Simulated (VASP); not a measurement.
# GeW (rocksalt type) (Fm-3m) in VASP: notebook

The runs below take GeW (rocksalt type) through single point, with r2SCAN.

Program: VASP 6.6.1. These are calculated values, not measurements. Logs are shortened: lines on timing, memory, paths and dates and some standing lists are left out, and cuts for length are marked.

### 1 The cell of the first run

Symmetry: Fm-3m, No. 225, cubic system. Conventional cell: a = 3.926 Å, b = 3.926 Å, c = 3.926 Å, α = 90.00°, β = 90.00°, γ = 90.00°. Within 2.6 Å of W (site symmetry m-3m) lie 6 Ge at 1.96 Å. Within 2.6 Å of Ge (site symmetry m-3m) lie 6 W at 1.96 Å.

### 2 Single point, r2SCAN (7.56 Å³/atom)

Contents of POSCAR:

```
GeW
1.0
    0.0000000000      1.9628434327      1.9628434327
    1.9628434327      0.0000000000      1.9628434327
    1.9628434327      1.9628434327      0.0000000000
W Ge
1 1
Direct
    0.0000000000      0.0000000000      0.0000000000
    0.5000000000      0.5000000000      0.5000000000
```

Contents of INCAR.step1:

```
SYSTEM = GeW
ALGO = Normal ; EDIFF = 1E-5
ENCUT = 550 ; GGA = PE
GGA_COMPAT = .FALSE. ; ISMEAR = -1
LASPH = .TRUE. ; LCHARG = .FALSE.
LREAL = .FALSE. ; LWAVE = .TRUE.
NBANDS = 21 ; NELM = 120
PREC = Accurate ; SIGMA = 0.1
```

Contents of INCAR.step2:

```
SYSTEM = GeW
ALGO = Normal ; EDIFF = 1E-6
ENCUT = 550 ; GGA_COMPAT = .FALSE.
ISIF = 2 ; ISMEAR = -1
ISTART = 1 ; LASPH = .TRUE.
LCHARG = .FALSE. ; LMIXTAU = .TRUE.
LREAL = .FALSE. ; LWAVE = .FALSE.
METAGGA = R2SCAN ; NBANDS = 21
NELM = 120 ; PREC = Accurate
SIGMA = 0.1
```

Contents of KPOINTS:

```
k-points
0
G
  13 13 13
  0 0 0
```

Potentials or basis: VASP PAW PBE potentials, release 64 (W_sv, Ge_d).

Run with:

```
cat potpaw_PBE.64/W_sv/POTCAR potpaw_PBE.64/Ge_d/POTCAR > POTCAR
cp INCAR.step1 INCAR
mpirun -np 1 vasp_std > vasp.out
cp INCAR.step2 INCAR
mpirun -np 1 vasp_std > vasp.out
```

OUTCAR:

```text
SYSTEM = GeW
   EDIFF = 1E-6
   ENCUT = 550
   ISIF = 2
   ISMEAR = -1
   ISTART = 1
   LASPH = .TRUE.
   LREAL = .FALSE.
   METAGGA = R2SCAN
   NELM = 120
   PREC = Accurate

 ion  position               nearest neighbor table
   1  0.000  0.000  0.000-   2 1.96   2 1.96   2 1.96   2 1.96   2 1.96   2 1.96
   2  0.500  0.500  0.500-   1 1.96   1 1.96   1 1.96   1 1.96   1 1.96   1 1.96

  LATTYP: Found a face centered cubic cell.
 ALAT       =     3.9256868654

  Lattice vectors:

 A1 = (   0.0000000000,   1.9628434327,   1.9628434327)
 A2 = (   1.9628434327,   0.0000000000,   1.9628434327)
 A3 = (   1.9628434327,   1.9628434327,   0.0000000000)

Analysis of symmetry for initial positions (statically):
=====================================================================
 Subroutine PRICEL returns:
 Original cell was already a primitive cell.

 Routine SETGRP: Setting up the symmetry group for a
 face centered cubic supercell.

 Subroutine GETGRP returns: Found 48 space group operations
 (whereof 48 operations were pure point group operations)
 out of a pool of 48 trial point group operations.

The static configuration has the point symmetry O_h .

Analysis of symmetry for dynamics (positions and initial velocities):
=====================================================================
 Subroutine PRICEL returns:
 Original cell was already a primitive cell.

 Routine SETGRP: Setting up the symmetry group for a
 face centered cubic supercell.

 Subroutine GETGRP returns: Found 48 space group operations
 (whereof 48 operations were pure point group operations)
 out of a pool of 48 trial point group operations.

The dynamic configuration has the point symmetry O_h .

 Subroutine INISYM returns: Found 48 space group operations
 (whereof 48 operations are pure point group operations),
 and found     1 'primitive' translations

----------------------------------------------------------------------------------------

                                     Primitive cell

  volume of cell :      15.1247

  direct lattice vectors                    reciprocal lattice vectors
     0.000000000  1.962843433  1.962843433    -0.254732493  0.254732493  0.254732493
     1.962843433  0.000000000  1.962843433     0.254732493 -0.254732493  0.254732493
     1.962843433  1.962843433  0.000000000     0.254732493  0.254732493 -0.254732493

  length of vectors
     2.775879803  2.775879803  2.775879803     0.441209619  0.441209619  0.441209619

  position of ions in fractional coordinates (direct lattice)
     0.000000000  0.000000000  0.000000000
     0.500000000  0.500000000  0.500000000

  ion indices of the primitive-cell ions
   primitive index   ion index
                 1           1
                 2           2

----------------------------------------------------------------------------------------

 KPOINTS: k-points

Automatic generation of k-mesh.
 Grid dimensions read from file:
 generate k-points for:   13   13   13

 Generating k-lattice:

  Cartesian coordinates                     Fractional coordinates (reciprocal lattice)
    -0.019594807  0.019594807  0.019594807     0.076923077  0.000000000  0.000000000
     0.019594807 -0.019594807  0.019594807     0.000000000  0.076923077  0.000000000
     0.019594807  0.019594807 -0.019594807     0.000000000  0.000000000  0.076923077

  Length of vectors
     0.033939201  0.033939201  0.033939201

  Shift w.r.t. Gamma in fractional coordinates (k-lattice)
     0.000000000  0.000000000  0.000000000

 Subroutine IBZKPT returns following result:
 ===========================================

 Found     84 irreducible k-points:

 Following reciprocal coordinates:
            Coordinates               Weight
  0.000000  0.000000  0.000000      1.000000
  0.076923  0.000000  0.000000      8.000000
  0.153846  0.000000  0.000000      8.000000
  0.230769  0.000000  0.000000      8.000000
  0.307692  0.000000  0.000000      8.000000
  0.384615  0.000000  0.000000      8.000000
[... 16 lines left out ...]
  0.384615  0.153846  0.000000     24.000000
  0.461538  0.153846  0.000000     24.000000
 [... further k-points ...]
   k-points           NKPTS =     84   k-points in BZ     NKDIM =     84   number of bands    NBANDS=     21
   number of dos      NEDOS =    301   number of ions     NIONS =      2
   total plane-waves  NPLWV =  13824
   dimension x,y,z NGX =    24 NGY =   24 NGZ =   24
   dimension x,y,z NGXF=    48 NGYF=   48 NGZF=   48
   ions per type =               1   1
   NGX,Y,Z   is equivalent  to a cutoff of  14.37, 14.37, 14.37 a.u.
   NGXF,Y,Z  is equivalent  to a cutoff of  28.75, 28.75, 28.75 a.u.
 SYSTEM =  GeW
   PREC   = accura    normal or accurate (medium, high low for compatibility)
   ISTART =      1    job   : 0-new  1-cont  2-samecut
   ICHARG =      0    charge: 1-file 2-atom 10-const
   ISPIN  =      1    spin polarized calculation?
   LNONCOLLINEAR =      F non collinear calculations
   LSORBIT =      F    spin-orbit coupling
   LASPH  =      T    aspherical Exc in radial PAW
   ENCUT  =  550.0 eV  40.42 Ry    6.36 a.u.   5.31  5.31  5.31*2*pi/ulx,y,z
   NELM   =    120;   NELMIN=  2; NELMDL=  0     # of ELM steps
   EDIFF  = 0.1E-05   stopping-criterion for ELM
   LREAL  =      F    real-space projection
   EDIFFG = 0.1E-04   stopping-criterion for IOM
   NSW    =      0    number of steps for IOM
   IBRION =     -1    ionic relax: 0-MD 1-quasi-New 2-CG
   NFREE  =      0    steps in history (QN), initial steepest desc. (CG)
   ISIF   =      2    stress and relaxation
   ISYM   =      2    0-nonsym 1-usesym 2-fastsym
   POTIM  = 0.5000    time-step for ionic-motion
   TEBEG  =    0.0;   TEEND  =   0.0 temperature during run
   PSTRESS=    0.0 pullay stress
   NELECT =      28.0000    total number of electrons
   NUPDOWN=      -1.0000    fix difference up-down
   EMIN   =  10.00;   EMAX   =-10.00  energy-range for DOS
   EFERMI =   0.00;   METHOD = LEGACY
   ISMEAR =    -1;   SIGMA  =   0.10  broadening in eV -4-tet -1-fermi 0-gaus
   EFERMI_NEDOS =   21; number of points for ismear=-14 and -15
   IALGO  =     38    algorithm
   IMIX   =      4    mixing-type and parameters
     AMIX     =   0.40;   BMIX     =  1.00
     AMIX_MAG =   1.60;   BMIX_MAG =  1.00
  volume/ion in A,a.u.               =       7.56        51.03
  Fermi-wavevector in a.u.,A,eV,Ry     =   2.010166  3.798662 54.977959  4.040766
  Thomas-Fermi vector in A             =   3.023220
   LORBIT       =      0    0 simple, 1 ext, 2 COOP (PROOUT), +10 PAW based schemes
   METAGGA = R2SCAN    functional components
   LHFCALC =     F    Hartree Fock is set to
   AEXX    =    0.0000 exact exchange contribution
   IVDW    =     0    specifies the selected vdW correction
   LEPSILON=     F    determine dielectric tensor
   LRPA    =     F    only Hartree local field effects (RPA)
 non-spin polarized calculation
  energy-cutoff  :      550.00
  volume of cell :       15.12
 maximum number of plane-waves:       459
 NGX is ok and might be reduce to    24

 number of electron      28.0000004 magnetization

 Free energy of the ion-electron system (eV)
  ---------------------------------------------------
  ext. energy  EPLUGINS =         0.00000000
  ---------------------------------------------------
  free energy    TOTEN  =       -39.66819546 eV

  energy without entropy =      -39.64124204  energy(sigma->0) =      -39.65471875

 E-fermi :  24.1014     XC(G=0): -19.4692

 val. band max:       24.0117928074   @ k =  -0.4615   0.3077   0.0000
 cond. band min:      24.2128611100   @ k =  -0.4615   0.3846   0.0000
 fundamental gap:      0.2010683026
 Fermi energy:        24.1014374901

 k-point     1 :       0.0000    0.0000    0.0000
  band No.  band energies     occupation
      1     -52.6912      2.00000
      2     -16.4898      2.00000
      3     -16.4898      2.00000
      4     -16.4898      2.00000
      5      -5.5135      2.00000
      6      -5.5135      2.00000
[... 13 lines left out ...]
     20      46.3364      0.00000
     21      55.2515      0.00000

 k-point     2 :       0.0769    0.0000    0.0000
  band No.  band energies     occupation
      1     -52.6757      2.00000
      2     -16.6691      2.00000
      3     -16.5381      2.00000
      4     -16.5381      2.00000
      5      -5.4346      2.00000
      6      -5.4346      2.00000
[... 13 lines left out ...]
     20      46.8036      0.00000
     21      52.0613      0.00000

 k-point     3 :       0.1538    0.0000    0.0000
  band No.  band energies     occupation
      1     -52.6327      2.00000
      2     -17.1431      2.00000
      3     -16.6688      2.00000
      4     -16.6688      2.00000
      5      -5.2234      2.00000
      6      -5.2234      2.00000
[... 13 lines left out ...]
     20      45.9838      0.00000
     21      49.1878      0.00000

 k-point     4 :       0.2308    0.0000    0.0000
  band No.  band energies     occupation
      1     -52.5716      2.00000
      2     -17.7638      2.00000
      3     -16.8457      2.00000
      4     -16.8457      2.00000
      5      -5.0197      2.00000
      6      -5.0196      2.00000
[... 13 lines left out ...]
     20      42.3639      0.00000
     21      45.1209      0.00000

 k-point     5 :       0.3077    0.0000    0.0000
  band No.  band energies     occupation
      1     -52.5061      2.00000
      2     -18.3732      2.00000
      3     -17.0252      2.00000
      4     -17.0252      2.00000
      5      -4.9086      2.00000
      6      -4.9086      2.00000
[... 13 lines left out ...]
     20      40.9705      0.00000
     21      41.4218      0.00000
[... 382 lines left out ...]
     20      43.7818      0.00000
     21      44.9509      0.00000

 k-point    22 :       0.3077    0.1538    0.0000
  band No.  band energies     occupation
      1     -52.5154      2.00000
      2     -18.1130      2.00000
      3     -17.0512      2.00000
      4     -16.9774      2.00000
      5      -5.1842      2.00000
      6      -5.1610      2.00000
[... 13 lines left out ...]
     20      41.8664      0.00000
     21      42.0482      0.00000

 k-point    23 :       0.3846    0.1538    0.0000
  band No.  band energies     occupation
      1     -52.4603      2.00000
      2     -18.5132      2.00000
      3     -17.2633      2.00000
      4     -17.1277      2.00000
      5      -5.0836      2.00000
      6      -4.8999      2.00000
[... 13 lines left out ...]
     20      40.9917      0.00000
     21      44.2202      0.00000

 k-point    24 :       0.4615    0.1538    0.0000
  band No.  band energies     occupation
      1     -52.4185      2.00000
      2     -18.8015      2.00000
      3     -17.4253      2.00000
      4     -17.2408      2.00000
      5      -4.9651      2.00000
      6      -4.7619      2.00000
[... 13 lines left out ...]
     20      42.8963      0.00000
     21      46.2435      0.00000

 [... further k-points ...]
[... 5 lines left out ...]
  --------------------------------------------------------------------------------------
  -------------------------------------------------------------------------------------
  Total       78.9336843     78.9336843     78.9336843      0.0000000      0.0000000      0.0000000
  in kB     8361.5344496   8361.5344496   8361.5344496      0.0000000      0.0000000      0.0000000
  external PRESSURE =    8361.5344496 kB  Pullay stress =       0.0000000 kB

 VOLUME and BASIS-vectors are now :
 -----------------------------------------------------------------------------
  energy-cutoff  :      550.00
  volume of cell :       15.12
      direct lattice vectors                 reciprocal lattice vectors
     0.000000000  1.962843433  1.962843433    -0.254732493  0.254732493  0.254732493
     1.962843433  0.000000000  1.962843433     0.254732493 -0.254732493  0.254732493
     1.962843433  1.962843433  0.000000000     0.254732493  0.254732493 -0.254732493

 POSITION                                       TOTAL-FORCE (eV/Angst)
 -----------------------------------------------------------------------------------
      0.00000      0.00000      0.00000         0.000000      0.000000      0.000000
      1.96284      1.96284      1.96284        -0.000000     -0.000000     -0.000000
 -----------------------------------------------------------------------------------
    total drift:                                0.000000     -0.000000      0.000000

  FREE ENERGIE OF THE ION-ELECTRON SYSTEM (eV)
  ---------------------------------------------------
  free  energy   TOTEN  =       -39.6681954575 eV

  energy  without entropy=      -39.6412420365  energy(sigma->0) =      -39.65471875
```

Wall time 98 s (1 thread of Intel Xeon 8481C, shared host); peak memory 0.17 GiB.

The run converged, but its numbers aren't listed here, since they failed a check.

Caveat: the cell stands under pressure; the PAW data sets were made with another functional, which shifts forces and pressure a little; spin-orbit coupling is left out, which moves the levels of the heavy elements.

### 3 Single point, r2SCAN (10.08 Å³/atom)

This run uses another cell than the first one, of 10.08 Å³/atom.

Contents of POSCAR:

```
GeW
1.0
    0.0000000000      2.1603887385      2.1603887385
    2.1603887385      0.0000000000      2.1603887385
    2.1603887385      2.1603887385      0.0000000000
W Ge
1 1
Direct
    0.0000000000      0.0000000000      0.0000000000
    0.5000000000      0.5000000000      0.5000000000
```

Contents of INCAR.step1:

```
SYSTEM = GeW
PREC = Accurate
ENCUT = 550
ISMEAR = -1
SIGMA = 0.1
LREAL = .False.
LASPH = .True.
NELM = 120
NBANDS = 21
GGA = PE
ALGO = Normal
EDIFF = 1E-5
LWAVE = .True.
LCHARG = .False.
GGA_COMPAT = .False.
```

Contents of INCAR.step2:

```
SYSTEM = GeW
PREC = Accurate
ENCUT = 550
EDIFF = 1E-6
ISMEAR = -1
SIGMA = 0.1
LREAL = .False.
LASPH = .True.
NELM = 120
ALGO = Normal
ISIF = 2
LWAVE = .False.
LCHARG = .False.
METAGGA = R2SCAN
LMIXTAU = .True.
NBANDS = 21
ISTART = 1
GGA_COMPAT = .False.
```

Contents of KPOINTS:

```
Automatic mesh
0
Gamma
  13 13 13
  0 0 0
```

Potentials or basis: VASP PAW PBE potentials, release 64 (W_sv, Ge_d).

Run with:

```
cat potpaw_PBE.64/W_sv/POTCAR potpaw_PBE.64/Ge_d/POTCAR > POTCAR
cp INCAR.step1 INCAR
mpirun -np 1 vasp_std > vasp.out
cp INCAR.step2 INCAR
mpirun -np 1 vasp_std > vasp.out
```

It took 2.2 min on 1 thread of Intel Xeon (Emerald Rapids), shared host; peak memory 0.17 GiB.

It converged, with:

```
Free energy            : -55.7080 eV
Pressure               : 287.3 GPa
Band gap on the k mesh : zero (bands 14 and 15 overlap by 3.82 eV)
```

Levels at points of the mesh, in eV from the Fermi level:
```tsv
k point	band 12	band 13	band 14	band 15	band 16	band 17
(0.00, 0.00, 0.00)	-3.89	-3.89	-1.68	-1.68	4.04	4.04
```

Caveat: the cell stands under pressure; the PAW data sets were made with another functional, which shifts forces and pressure a little; spin-orbit coupling is left out, which moves the levels of the heavy elements.

[end of part 1 of 2]

The gap in the log of VASP goes by the Fermi energy; the results here count the filled bands.